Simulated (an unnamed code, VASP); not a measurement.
**One calculation of HgTe, two programs**

```
Hg Te
1.0
     6.44700    0.00000    0.00000
     0.00000   -6.44700    0.00000
     0.00000    0.00000   -6.44700
Hg Te
4 4
Direct
  0.00000 0.50000 0.50000
  0.50000 0.00000 0.50000
  0.50000 0.50000 0.00000
  0.00000 0.00000 0.00000
  0.75000 0.75000 0.75000
  0.25000 0.25000 0.75000
  0.25000 0.75000 0.25000
  0.75000 0.25000 0.25000
```

Alike in both runs: task single point; functional PBE; k mesh 8 × 8 × 8; occupations gaussian, width 0.15 eV; no spin polarisation.

```csv
,VASP,unnamed code
version,VASP 6.6.1,unnamed code
potentials or method,"VASP PAW PBE potentials, release 64 (Hg, Te)","scalar-relativistic, plane waves, PAW"
plane-wave cutoff (eV),500,420
valence electrons in the cell,72,144
```

|  | VASP | unnamed code | unnamed code less VASP |
| --- | --- | --- | --- |
| gap on the k mesh at the Fermi level (eV) | none | none | - |
| pressure (GPa) | 4.1 | 4.1 | -0.08 |

A gap of «none» marks a metal or a gap that the smearing closes. The functional is the same, so the differences come from potentials, cutoffs and numerics. VASP's potentials hold 72 valence electrons a cell and the unnamed code's 144, so a difference there can come from the potentials and not from the codes.

Neither program's run includes spin-orbit coupling.

Cost of the runs:

|  | VASP | unnamed code |
| --- | --- | --- |
| wall time | not given | 62 s |
| run on | 1 core | 1 thread |
| processor | virtual AMD Turin | Intel Xeon Platinum 8259CL (Skylake/Cascade Lake) |
| launch command | `mpirun -np 1 vasp_std > vasp.out` | `dft run input.yaml --threads 1 --pin off --max-ram 2560MiB --backend cpu --events-out ev --progress --plain --runs-dir out` |

Each run was timed once on a shared host, so it is rough. A run may also have computed things that aren't shown. The unnamed code was a development build. These times show the scale of the cost.
